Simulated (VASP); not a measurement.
# FeO (Fm-3m) in VASP: settings compared

FeO is run at these levels: PBE, LDA; tasks: single point.

Everything below comes from runs of VASP 6.6.1. Logs are shortened: lines on timing, memory, paths and dates and some standing lists are left out, and cuts for length are marked.

## (1) The cell of the first run

It takes space group Fm-3m (No. 225, cubic). Conventional cell: a = 3.964 Å, b = 3.964 Å, c = 3.964 Å, α = 90.00°, β = 90.00°, γ = 90.00°. Fe (site symmetry m-3m) has 6 O at 1.98 Å within 2.6 Å. O (site symmetry m-3m) has 6 Fe at 1.98 Å within 2.6 Å.

## (2) Single point, PBE

The input, INCAR:

```
PREC = Accurate
ENCUT = 600
EDIFF = 1E-6
ISMEAR = -1
SIGMA = 0.1
LREAL = F
LASPH = T
NELM = 120
ALGO = Normal
ISIF = 2
LWAVE = F
LCHARG = F
GGA = PE
NBANDS = 14
GGA_COMPAT = F
```

The input, KPOINTS:

```
regular mesh
0
Gamma
  8 8 8
```

The input, POSCAR:

```
FeO
1.0
    0.0000000000      1.9822290000      1.9822290000
    1.9822290000      0.0000000000      1.9822290000
    1.9822290000      1.9822290000      0.0000000000
Fe O
1 1
Direct
    0.0000000000      0.0000000000      0.0000000000
    0.5000000000      0.5000000000      0.5000000000
```

Potentials or basis: VASP PAW PBE potentials, release 64 (Fe, O).

The run is started by

```
$ cat potpaw_PBE.64/Fe/POTCAR potpaw_PBE.64/O/POTCAR > POTCAR
$ mpirun -np 1 vasp_std > vasp.out
```

OUTCAR:

```text
PREC = Accurate
   ENCUT = 600
   EDIFF = 1E-6
   ISMEAR = -1
   LREAL = F
   LASPH = T
   NELM = 120
   ISIF = 2
   GGA = PE

 ion  position               nearest neighbor table
   1  0.000  0.000  0.000-   2 1.98   2 1.98   2 1.98   2 1.98   2 1.98   2 1.98
   2  0.500  0.500  0.500-   1 1.98   1 1.98   1 1.98   1 1.98   1 1.98   1 1.98

  LATTYP: Found a face centered cubic cell.
 ALAT       =     3.9644580000

  Lattice vectors:

 A1 = (   0.0000000000,   1.9822290000,   1.9822290000)
 A2 = (   1.9822290000,   0.0000000000,   1.9822290000)
 A3 = (   1.9822290000,   1.9822290000,   0.0000000000)

Analysis of symmetry for initial positions (statically):
=====================================================================
 Subroutine PRICEL returns:
 Original cell was already a primitive cell.

 Routine SETGRP: Setting up the symmetry group for a
 face centered cubic supercell.

 Subroutine GETGRP returns: Found 48 space group operations
 (whereof 48 operations were pure point group operations)
 out of a pool of 48 trial point group operations.

The static configuration has the point symmetry O_h .

Analysis of symmetry for dynamics (positions and initial velocities):
=====================================================================
 Subroutine PRICEL returns:
 Original cell was already a primitive cell.

 Routine SETGRP: Setting up the symmetry group for a
 face centered cubic supercell.

 Subroutine GETGRP returns: Found 48 space group operations
 (whereof 48 operations were pure point group operations)
 out of a pool of 48 trial point group operations.

The dynamic configuration has the point symmetry O_h .

 Subroutine INISYM returns: Found 48 space group operations
 (whereof 48 operations are pure point group operations),
 and found     1 'primitive' translations

----------------------------------------------------------------------------------------

                                     Primitive cell

  volume of cell :      15.5773

  direct lattice vectors                    reciprocal lattice vectors
     0.000000000  1.982229000  1.982229000    -0.252241290  0.252241290  0.252241290
     1.982229000  0.000000000  1.982229000     0.252241290 -0.252241290  0.252241290
     1.982229000  1.982229000  0.000000000     0.252241290  0.252241290 -0.252241290

  length of vectors
     2.803295136  2.803295136  2.803295136     0.436894730  0.436894730  0.436894730

  position of ions in fractional coordinates (direct lattice)
     0.000000000  0.000000000  0.000000000
     0.500000000  0.500000000  0.500000000

  ion indices of the primitive-cell ions
   primitive index   ion index
                 1           1
                 2           2

----------------------------------------------------------------------------------------

 KPOINTS: regular mesh

Automatic generation of k-mesh.
 Grid dimensions read from file:
 generate k-points for:    8    8    8

 Generating k-lattice:

  Cartesian coordinates                     Fractional coordinates (reciprocal lattice)
    -0.031530161  0.031530161  0.031530161     0.125000000  0.000000000  0.000000000
     0.031530161 -0.031530161  0.031530161     0.000000000  0.125000000  0.000000000
     0.031530161  0.031530161 -0.031530161     0.000000000  0.000000000  0.125000000

  Length of vectors
     0.054611841  0.054611841  0.054611841

  Shift w.r.t. Gamma in fractional coordinates (k-lattice)
     0.000000000  0.000000000  0.000000000

 Subroutine IBZKPT returns following result:
 ===========================================

 Found     29 irreducible k-points:

 Following reciprocal coordinates:
            Coordinates               Weight
  0.000000  0.000000  0.000000      1.000000
  0.125000  0.000000  0.000000      8.000000
  0.250000  0.000000  0.000000      8.000000
  0.375000  0.000000  0.000000      8.000000
  0.500000  0.000000  0.000000      4.000000
  0.125000  0.125000  0.000000      6.000000
[... 16 lines left out ...]
  0.500000  0.250000  0.125000     48.000000
 -0.375000  0.250000  0.125000     24.000000
 [... further k-points ...]
   k-points           NKPTS =     29   k-points in BZ     NKDIM =     29   number of bands    NBANDS=     14
   number of dos      NEDOS =    301   number of ions     NIONS =      2
   total plane-waves  NPLWV =  13824
   dimension x,y,z NGX =    24 NGY =   24 NGZ =   24
   dimension x,y,z NGXF=    48 NGYF=   48 NGZF=   48
   ions per type =               1   1
   NGX,Y,Z   is equivalent  to a cutoff of  14.23, 14.23, 14.23 a.u.
   NGXF,Y,Z  is equivalent  to a cutoff of  28.47, 28.47, 28.47 a.u.
 SYSTEM =  unknown system
   PREC   = accura    normal or accurate (medium, high low for compatibility)
   ISTART =      0    job   : 0-new  1-cont  2-samecut
   ICHARG =      2    charge: 1-file 2-atom 10-const
   ISPIN  =      1    spin polarized calculation?
   LNONCOLLINEAR =      F non collinear calculations
   LSORBIT =      F    spin-orbit coupling
   LASPH  =      T    aspherical Exc in radial PAW
   ENCUT  =  600.0 eV  44.10 Ry    6.64 a.u.   5.60  5.60  5.60*2*pi/ulx,y,z
   NELM   =    120;   NELMIN=  2; NELMDL= -5     # of ELM steps
   EDIFF  = 0.1E-05   stopping-criterion for ELM
   LREAL  =      F    real-space projection
   EDIFFG = 0.1E-04   stopping-criterion for IOM
   NSW    =      0    number of steps for IOM
   IBRION =     -1    ionic relax: 0-MD 1-quasi-New 2-CG
   NFREE  =      0    steps in history (QN), initial steepest desc. (CG)
   ISIF   =      2    stress and relaxation
   ISYM   =      2    0-nonsym 1-usesym 2-fastsym
   POTIM  = 0.5000    time-step for ionic-motion
   TEBEG  =    0.0;   TEEND  =   0.0 temperature during run
   PSTRESS=    0.0 pullay stress
   NELECT =      14.0000    total number of electrons
   NUPDOWN=      -1.0000    fix difference up-down
   EMIN   =  10.00;   EMAX   =-10.00  energy-range for DOS
   EFERMI =   0.00;   METHOD = LEGACY
   ISMEAR =    -1;   SIGMA  =   0.10  broadening in eV -4-tet -1-fermi 0-gaus
   EFERMI_NEDOS =   21; number of points for ismear=-14 and -15
   IALGO  =     38    algorithm
   IMIX   =      4    mixing-type and parameters
     AMIX     =   0.40;   BMIX     =  1.00
     AMIX_MAG =   1.60;   BMIX_MAG =  1.00
  volume/ion in A,a.u.               =       7.79        52.56
  Fermi-wavevector in a.u.,A,eV,Ry     =   1.579866  2.985515 33.959839  2.495978
  Thomas-Fermi vector in A             =   2.680181
   LORBIT       =      0    0 simple, 1 ext, 2 COOP (PROOUT), +10 PAW based schemes
   GGA     = PE    functional components
   LHFCALC =     F    Hartree Fock is set to
   AEXX    =    0.0000 exact exchange contribution
   IVDW    =     0    specifies the selected vdW correction
   LEPSILON=     F    determine dielectric tensor
   LRPA    =     F    only Hartree local field effects (RPA)
 non-spin polarized calculation
  energy-cutoff  :      600.00
  volume of cell :       15.58
 maximum number of plane-waves:       534
 NGX is ok and might be reduce to    24
   NGX = 11   NGY = 11   NGZ = 11

 number of electron      14.0000007 magnetization

 Free energy of the ion-electron system (eV)
  ---------------------------------------------------
  ext. energy  EPLUGINS =         0.00000000
  ---------------------------------------------------
  free energy    TOTEN  =       -13.72083726 eV

  energy without entropy =      -13.58550830  energy(sigma->0) =      -13.65317278

 E-fermi :   8.7161     XC(G=0): -13.6905

 val. band max:        8.7126335742   @ k =   0.3750   0.3750   0.0000
 cond. band min:       8.7175959072   @ k =   0.5000   0.3750   0.0000
 fundamental gap:      0.0049623330
 Fermi energy:         8.7161175329

 k-point     1 :       0.0000    0.0000    0.0000
  band No.  band energies     occupation
      1     -14.1543      2.00000
      2       3.9827      2.00000
      3       3.9827      2.00000
      4       3.9827      2.00000
      5       6.6999      2.00000
      6       6.7000      2.00000
      7       6.7000      2.00000
      8       7.4399      1.99999
      9       7.4401      1.99999
     10      11.2519      0.00000
     11      25.6873      0.00000
     12      29.1566      0.00000
     13      29.1566      0.00000
     14      29.1567      0.00000

 k-point     2 :       0.1250    0.0000    0.0000
  band No.  band energies     occupation
      1     -13.9287      2.00000
      2       2.7987      2.00000
      3       3.3191      2.00000
      4       3.3192      2.00000
      5       6.9411      2.00000
      6       6.9412      2.00000
      7       7.0238      2.00000
      8       8.1959      1.98905
      9       8.1960      1.98904
     10      12.1564      0.00000
     11      24.2763      0.00000
     12      28.7463      0.00000
     13      28.7463      0.00000
     14      30.0125      0.00000

 k-point     3 :       0.2500    0.0000    0.0000
  band No.  band energies     occupation
      1     -13.3370      2.00000
      2       0.7075      2.00000
      3       2.2677      2.00000
      4       2.2678      2.00000
      5       7.4578      1.99999
      6       7.4579      1.99999
      7       7.5580      1.99998
      8       9.5831      0.00034
      9       9.5832      0.00034
     10      13.7798      0.00000
     11      21.9317      0.00000
     12      26.9709      0.00000
     13      26.9709      0.00000
     14      31.3882      0.00000

 k-point     4 :       0.3750    0.0000    0.0000
  band No.  band energies     occupation
      1     -12.6553      2.00000
      2      -1.0332      2.00000
      3       1.5145      2.00000
      4       1.5146      2.00000
      5       8.0028      1.99840
      6       8.0029      1.99840
      7       8.2307      1.98453
      8      10.7320      0.00000
      9      10.7321      0.00000
     10      14.4671      0.00000
     11      20.6717      0.00000
     12      25.0031      0.00000
     13      25.0031      0.00000
     14      32.5908      0.00000

 k-point     5 :       0.5000    0.0000    0.0000
  band No.  band energies     occupation
      1     -12.3354      2.00000
      2      -1.7221      2.00000
      3       1.2487      2.00000
      4       1.2488      2.00000
      5       8.2421      1.98268
      6       8.2422      1.98267
      7       8.6250      1.42665
      8      11.1842      0.00000
      9      11.1843      0.00000
     10      14.2817      0.00000
     11      20.5996      0.00000
[... 276 lines left out ...]
 k-point    22 :       0.3750    0.2500    0.1250
  band No.  band energies     occupation
      1     -12.9967      2.00000
      2       0.0114      2.00000
      3       2.0216      2.00000
      4       2.2058      2.00000
      5       6.6665      2.00000
      6       8.1276      1.99445
      7       8.2471      1.98179
      8       8.6735      1.20997
      9      10.2226      0.00000
     10      15.5111      0.00000
     11      21.8241      0.00000
     12      23.4250      0.00000
     13      27.1308      0.00000
     14      29.0507      0.00000

 k-point    23 :       0.5000    0.2500    0.1250
  band No.  band energies     occupation
      1     -12.5344      2.00000
      2      -0.6219      2.00000
      3       1.2609      2.00000
      4       1.6030      2.00000
      5       7.2435      2.00000
      6       8.3007      1.96909
      7       8.5305      1.72965
      8       9.3140      0.00505
      9      10.6895      0.00000
     10      16.6662      0.00000
     11      20.5256      0.00000
     12      22.0522      0.00000
     13      25.8957      0.00000
     14      30.8937      0.00000

 k-point    24 :      -0.3750    0.2500    0.1250
  band No.  band energies     occupation
      1     -12.3299      2.00000
      2      -0.8702      2.00000
      3       0.9176      2.00000
      4       1.4003      2.00000
      5       7.8149      1.99976
      6       8.0422      1.99764
      7       8.6011      1.51915
      8       9.9145      0.00001
      9      10.5740      0.00000
     10      17.0101      0.00000
     11      20.1370      0.00000
     12      21.7360      0.00000
     13      25.2915      0.00000
     14      32.5341      0.00000

 [... further k-points ...]

------------------------ aborting loop because EDIFF is reached ----------------------------------------

  FORCE on cell =-STRESS in cart. coord.  units (eV):
  Direction    XX          YY          ZZ          XY          YZ          ZX
  --------------------------------------------------------------------------------------
  -------------------------------------------------------------------------------------
  Total        3.0057587      3.0057587      3.0057587      0.0000000      0.0000000     -0.0000000
  in kB      309.1528288    309.1528288    309.1528288      0.0000000      0.0000000     -0.0000000
  external PRESSURE =     309.1528288 kB  Pullay stress =       0.0000000 kB

 VOLUME and BASIS-vectors are now :
 -----------------------------------------------------------------------------
  energy-cutoff  :      600.00
  volume of cell :       15.58
      direct lattice vectors                 reciprocal lattice vectors
     0.000000000  1.982229000  1.982229000    -0.252241290  0.252241290  0.252241290
     1.982229000  0.000000000  1.982229000     0.252241290 -0.252241290  0.252241290
     1.982229000  1.982229000  0.000000000     0.252241290  0.252241290 -0.252241290

 POSITION                                       TOTAL-FORCE (eV/Angst)
 -----------------------------------------------------------------------------------
      0.00000      0.00000      0.00000         0.000000      0.000000      0.000000
      1.98223      1.98223      1.98223        -0.000000     -0.000000     -0.000000
 -----------------------------------------------------------------------------------
    total drift:                                0.000000     -0.000000     -0.000000

  FREE ENERGIE OF THE ION-ELECTRON SYSTEM (eV)
  ---------------------------------------------------
  free  energy   TOTEN  =       -13.7208372645 eV

  energy  without entropy=      -13.5855082966  energy(sigma->0) =      -13.65317278
```

Run time: 14 s. Hardware: 1 thread of Intel Xeon 8259CL, shared host; peak memory 0.14 GiB.

Results:

- Free energy: -13.7208 eV
- Pressure: 30.9 GPa
- Band gap on the k mesh: zero (band 7 reaches 8.74 eV, above the bottom of band 8 at 7.44 eV)

Levels at points of the mesh, in eV from the Fermi level:
```tsv
k point	band 4	band 5	band 6	band 7	band 8	band 9	band 10	band 11
(0.00, 0.00, 0.00)	-4.73	-2.02	-2.02	-2.02	-1.28	-1.28	2.54	16.97
(0.50, 0.00, 0.00)	-7.47	-0.47	-0.47	-0.09	2.47	2.47	5.57	11.88
(0.50, 0.50, 0.00)	-6.10	-3.83	-0.55	0.02	0.02	0.47	8.64	11.04
```

Caveat: the run has no spin polarisation; semilocal functionals often make such compounds metallic where correlation or magnetic order opens a gap, which also shifts bond lengths.

[end of part 1 of 2]
